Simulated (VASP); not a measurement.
# SbAu2 (P6/mmm) in VASP: further runs, part 2 of 2

VASP 6.6.1.

## (3) Relaxation of cell and atoms, PBE

This run uses another cell than the first one, of 20.22 Å³/atom.

File INCAR:

```
  PREC = Accurate
  ENCUT = 600
  EDIFF = 1E-6
  ISMEAR = 0
  SIGMA = 0.1
  LREAL = F
  LASPH = T
  NELM = 100
  ALGO = Normal
  ISIF = 3
  LWAVE = F
  LCHARG = F
  GGA = PE
  IBRION = 2
  NSW = 90
  EDIFFG = -0.04
```

File KPOINTS:

```
Automatic mesh
0
Gamma
  6 6 4
```

File POSCAR:

```
SbAu2
1.0
    4.0181667951      0.0000000000      0.0000000000
   -2.0090833975      3.4798345212      0.0000000000
    0.0000000000      0.0000000000      4.3385521874
Sb Au
1 2
Direct
    0.0000000000      0.0000000000      0.0000000000
    0.3333333333      0.6666666667      0.5000000000
    0.6666666667      0.3333333333      0.5000000000
```

Potentials or basis: VASP PAW PBE potentials, release 64 (Sb, Au).

Command:

```
$ cat potpaw_PBE.64/Sb/POTCAR potpaw_PBE.64/Au/POTCAR > POTCAR
$ mpirun -np 1 vasp_std > vasp.out
```

OUTCAR:

```text
PREC = Accurate
   ENCUT = 600
   EDIFF = 1E-6
   ISMEAR = 0
   LREAL = F
   LASPH = T
   NELM = 100
   ISIF = 3
   GGA = PE
   IBRION = 2
   NSW = 90
   EDIFFG = -0.04

 ion  position               nearest neighbor table
   1  0.000  0.000  0.000-   2 3.18   3 3.18   2 3.18   3 3.18   2 3.18   2 3.18   3 3.18   3 3.18
                             3 3.18   3 3.18   2 3.18   2 3.18
   2  0.333  0.667  0.500-   3 2.32   3 2.32   3 2.32   1 3.18   1 3.18   1 3.18   1 3.18   1 3.18
                             1 3.18
   3  0.667  0.333  0.500-   2 2.32   2 2.32   2 2.32   1 3.18   1 3.18   1 3.18   1 3.18   1 3.18
                             1 3.18

  LATTYP: Found a hexagonal cell.
 ALAT       =     4.0181667951
 C/A-ratio  =     1.0797342193

  Lattice vectors:

 A1 = (   4.0181667951,   0.0000000000,   0.0000000000)
 A2 = (  -2.0090833975,   3.4798345212,   0.0000000000)
 A3 = (   0.0000000000,   0.0000000000,   4.3385521874)

Analysis of symmetry for initial positions (statically):
=====================================================================
 Subroutine PRICEL returns:
 Original cell was already a primitive cell.

 Routine SETGRP: Setting up the symmetry group for a
 hexagonal supercell.

 Subroutine GETGRP returns: Found 24 space group operations
 (whereof 24 operations were pure point group operations)
 out of a pool of 24 trial point group operations.

The static configuration has the point symmetry D_6h.

Analysis of symmetry for dynamics (positions and initial velocities):
=====================================================================
 Subroutine PRICEL returns:
 Original cell was already a primitive cell.

 Routine SETGRP: Setting up the symmetry group for a
 hexagonal supercell.

 Subroutine GETGRP returns: Found 24 space group operations
 (whereof 24 operations were pure point group operations)
 out of a pool of 24 trial point group operations.

The dynamic configuration has the point symmetry D_6h.

 Subroutine INISYM returns: Found 24 space group operations
 (whereof 24 operations are pure point group operations),
 and found     1 'primitive' translations

----------------------------------------------------------------------------------------

                                     Primitive cell

  volume of cell :      60.6640

  direct lattice vectors                    reciprocal lattice vectors
     4.018166795  0.000000000  0.000000000     0.248869709  0.143684993  0.000000000
    -2.009083397  3.479834521  0.000000000     0.000000000  0.287369987  0.000000000
     0.000000000  0.000000000  4.338552187     0.000000000  0.000000000  0.230491638

  length of vectors
     4.018166795  4.018166795  4.338552187     0.287369987  0.287369987  0.230491638

  position of ions in fractional coordinates (direct lattice)
     0.000000000  0.000000000  0.000000000
     0.333333333  0.666666667  0.500000000
     0.666666667  0.333333333  0.500000000

  ion indices of the primitive-cell ions
   primitive index   ion index
                 1           1
                 2           2
                 3           3

----------------------------------------------------------------------------------------

 KPOINTS: Automatic mesh

Automatic generation of k-mesh.
 Grid dimensions read from file:
[... 53 lines left out ...]
   ISTART =      0    job   : 0-new  1-cont  2-samecut
   ICHARG =      2    charge: 1-file 2-atom 10-const
   ISPIN  =      1    spin polarized calculation?
   LNONCOLLINEAR =      F non collinear calculations
   LSORBIT =      F    spin-orbit coupling
   LASPH  =      T    aspherical Exc in radial PAW
   ENCUT  =  600.0 eV  44.10 Ry    6.64 a.u.   8.03  8.03  8.67*2*pi/ulx,y,z
   NELM   =    100;   NELMIN=  2; NELMDL= -5     # of ELM steps
   EDIFF  = 0.1E-05   stopping-criterion for ELM
   LREAL  =      F    real-space projection
   EDIFFG = -.4E-01   stopping-criterion for IOM
   NSW    =     90    number of steps for IOM
   IBRION =      2    ionic relax: 0-MD 1-quasi-New 2-CG
   NFREE  =      1    steps in history (QN), initial steepest desc. (CG)
   ISIF   =      3    stress and relaxation
   ISYM   =      2    0-nonsym 1-usesym 2-fastsym
   POTIM  = 0.5000    time-step for ionic-motion
   TEBEG  =    0.0;   TEEND  =   0.0 temperature during run
   PSTRESS=    0.0 pullay stress
   NELECT =      27.0000    total number of electrons
   NUPDOWN=      -1.0000    fix difference up-down
   EMIN   =  10.00;   EMAX   =-10.00  energy-range for DOS
   EFERMI =   0.00;   METHOD = LEGACY
   ISMEAR =     0;   SIGMA  =   0.10  broadening in eV -4-tet -1-fermi 0-gaus
   EFERMI_NEDOS =   21; number of points for ismear=-14 and -15
   IALGO  =     38    algorithm
   IMIX   =      4    mixing-type and parameters
     AMIX     =   0.40;   BMIX     =  1.00
     AMIX_MAG =   1.60;   BMIX_MAG =  1.00
  volume/ion in A,a.u.               =      20.22       136.46
  Fermi-wavevector in a.u.,A,eV,Ry     =   1.249930  2.362025 21.256716  1.562325
  Thomas-Fermi vector in A             =   2.383948
   LORBIT       =      0    0 simple, 1 ext, 2 COOP (PROOUT), +10 PAW based schemes
   GGA     = PE    functional components
   LHFCALC =     F    Hartree Fock is set to
   AEXX    =    0.0000 exact exchange contribution
   IVDW    =     0    specifies the selected vdW correction
   LEPSILON=     F    determine dielectric tensor
   LRPA    =     F    only Hartree local field effects (RPA)
 conjugate gradient relaxation of ions
 non-spin polarized calculation
 Gauss-broadening in eV      SIGMA  =   0.10
  energy-cutoff  :      600.00
  volume of cell :       60.66
 maximum number of plane-waves:      2046
   NGX = 17   NGY = 17   NGZ = 17

--------------------------------------- Ionic step        1  -------------------------------------------

 number of electron      27.0000000 magnetization

 Free energy of the ion-electron system (eV)
  ---------------------------------------------------
  ext. energy  EPLUGINS =         0.00000000
  ---------------------------------------------------
  free energy    TOTEN  =        -7.18555591 eV

  energy without entropy =       -7.17612290  energy(sigma->0) =       -7.18083941

------------------------ aborting loop because EDIFF is reached ----------------------------------------

  FORCE on cell =-STRESS in cart. coord.  units (eV):
  Direction    XX          YY          ZZ          XY          YZ          ZX
  --------------------------------------------------------------------------------------
  -------------------------------------------------------------------------------------
  Total       22.3363695     22.3363695      0.1043131      0.0000000      0.0000000      0.0000000
  in kB      589.9181917    589.9181917      2.7549771      0.0000000      0.0000000      0.0000000
  external PRESSURE =     394.1971202 kB  Pullay stress =       0.0000000 kB
[... 24 lines left out ...]
--------------------------------------- Ionic step        2  -------------------------------------------

 number of electron      26.9999998 magnetization

 E-fermi :   2.1474     XC(G=0):  -8.6114

 val. band max:        2.0922447714   @ k =   0.3333   0.0000   0.5000
 cond. band min:       2.1632154667   @ k =   0.3333   0.0000   0.2500
 fundamental gap:      0.0709706953
 Fermi energy:         2.1474098691

 k-point     1 :       0.0000    0.0000    0.0000
  band No.  band energies     occupation
      1      -6.6195      2.00000
      2      -0.9971      2.00000
      3      -0.5086      2.00000
      4      -0.5086      2.00000
      5      -0.4662      2.00000
      6      -0.4662      2.00000
[... 476 lines left out ...]
  FREE ENERGIE OF THE ION-ELECTRON SYSTEM (eV)
  ---------------------------------------------------
  free  energy   TOTEN  =        -9.4879696053 eV

  energy  without entropy=       -9.4821410783  energy(sigma->0) =       -9.48505534

[... ionic steps 4 to 8 ...]

--------------------------------------- Ionic step        9  -------------------------------------------

 number of electron      26.9999997 magnetization

------------------------ aborting loop because EDIFF is reached ----------------------------------------
[... 69 lines left out ...]
--------------------------------------- Ionic step       11  -------------------------------------------

 number of electron      26.9999997 magnetization

 Free energy of the ion-electron system (eV)
  ---------------------------------------------------
  ext. energy  EPLUGINS =         0.00000000
  ---------------------------------------------------
  free energy    TOTEN  =       -10.17573590 eV

  energy without entropy =      -10.16679447  energy(sigma->0) =      -10.17126518

 E-fermi :   7.7245     XC(G=0): -11.1680

 val. band max:        7.7223351240   @ k =   0.3333   0.0000   0.0000
 cond. band min:       7.7354140319   @ k =   0.3333   0.0000   0.5000
 fundamental gap:      0.0130789079
 Fermi energy:         7.7245225764

 k-point     1 :       0.0000    0.0000    0.0000
  band No.  band energies     occupation
      1      -3.3430      2.00000
      2       2.7079      2.00000
      3       2.8648      2.00000
      4       2.8648      2.00000
      5       3.3974      2.00000
      6       3.3974      2.00000
[... 439 lines left out ...]
  FREE ENERGIE OF THE ION-ELECTRON SYSTEM (eV)
  ---------------------------------------------------
  free  energy   TOTEN  =       -10.1757359004 eV

  energy  without entropy=      -10.1667944694  energy(sigma->0) =      -10.17126518

 reached required accuracy - stopping structural energy minimisation
```

OSZICAR:

```text
N       E                     dE             d eps       ncg     rms          rms(c)
DAV:   1     0.175544304455E+03    0.17554E+03   -0.13652E+04   714   0.159E+03
DAV:   2    -0.292467234317E+01   -0.17847E+03   -0.17563E+03   871   0.298E+02
DAV:   3    -0.791503273355E+01   -0.49904E+01   -0.49073E+01   810   0.511E+01
[... 110 lines left out ...]
DAV:   3    -0.101768264305E+02    0.41706E-02   -0.66800E-03   722   0.586E-01    0.395E-01
DAV:   4    -0.101757240556E+02    0.11024E-02   -0.35362E-03   724   0.369E-01    0.120E-01
DAV:   5    -0.101757274069E+02   -0.33512E-05   -0.21892E-04   719   0.112E-01    0.736E-02
DAV:   6    -0.101757358138E+02   -0.84069E-05   -0.44860E-05   727   0.565E-02    0.723E-03
DAV:   7    -0.101757359004E+02   -0.86664E-07   -0.23546E-06   534   0.135E-02
  11 F= -.10175736E+02 E0= -.10171265E+02  d E =-.451405E-02
```

CONTCAR:

```text
SbAu2
   1.00000000000000
     4.6612990145425091    0.0000000000096038   -0.0000000000000000
    -2.3306495072049342    4.0368033612248260   -0.0000000000000000
     0.0000000000000000    0.0000000000000001    3.5166597229591994
  Sb              Au
     1     2
Direct
     0.0000000000000000    0.0000000000000000    0.0000000000000000
     0.3333333332999970    0.6666666667000030    0.5000000000000000
     0.6666666667000030    0.3333333332999970    0.5000000000000000

  0.00000000E+00  0.00000000E+00  0.00000000E+00
  0.00000000E+00  0.00000000E+00  0.00000000E+00
  0.00000000E+00  0.00000000E+00  0.00000000E+00
```

Wall time 80 s (1 thread of AMD EPYC 9R45 (Zen 5), shared host); peak memory 0.18 GiB.

What came out:

- Free energy: -10.1757 eV
- Relaxed volume: 22.06 Å³/atom
- Relaxed cell: a = 4.661 Å, b = 4.661 Å, c = 3.517 Å, α = 90.00°, β = 90.00°, γ = 120.00°
- Space group after relaxing (to 0.1 Å): P6/mmm (No. 191)
- Energy gained by relaxing: 996.7 meV/atom
- Ionic steps: 11
- Pressure after relaxing: -0.1 GPa
- Band gap on the k mesh: zero (an odd number of electrons rules out a gap without spin polarisation)

Step by step:
```csv
step,energy change (eV),largest force (eV/Å),pressure (GPa),volume (Å³)
1,0.0000,0.0000,39.42,60.66
2,-0.0244,0.0000,-11.79,112.26
3,-2.3024,0.0000,-6.07,79.82
4,-2.3278,0.0000,-4.70,78.29
5,-2.3337,0.0000,-3.52,77.13
6,-2.6799,0.0000,-2.66,72.77
7,-2.9846,0.0000,0.92,65.79
8,-2.9853,0.0000,1.54,65.17
9,-2.9857,0.0000,1.30,65.42
10,-2.9846,0.0000,-1.46,67.04
11,-2.9902,0.0000,-0.06,66.17
```

Final structure:
```
CELL_PARAMETERS angstrom
4.66130 0.00000 0.00000
-2.33065 4.03680 0.00000
0.00000 0.00000 3.51666
ATOMIC_POSITIONS crystal
Sb 0.00000 0.00000 0.00000
Au 0.33333 0.66667 0.50000
Au 0.66667 0.33333 0.50000
```

Caveat: the k points lie up to 0.45 Å⁻¹ apart in the final cell, too coarse for converged energies and pressures of a metal; a cell axis changed by over 15 % at a fixed basis, so the end point is rough; spin-orbit coupling is left out, which moves the levels of the heavy elements.

The gap in the log of VASP goes by the Fermi energy; the results here count the filled bands.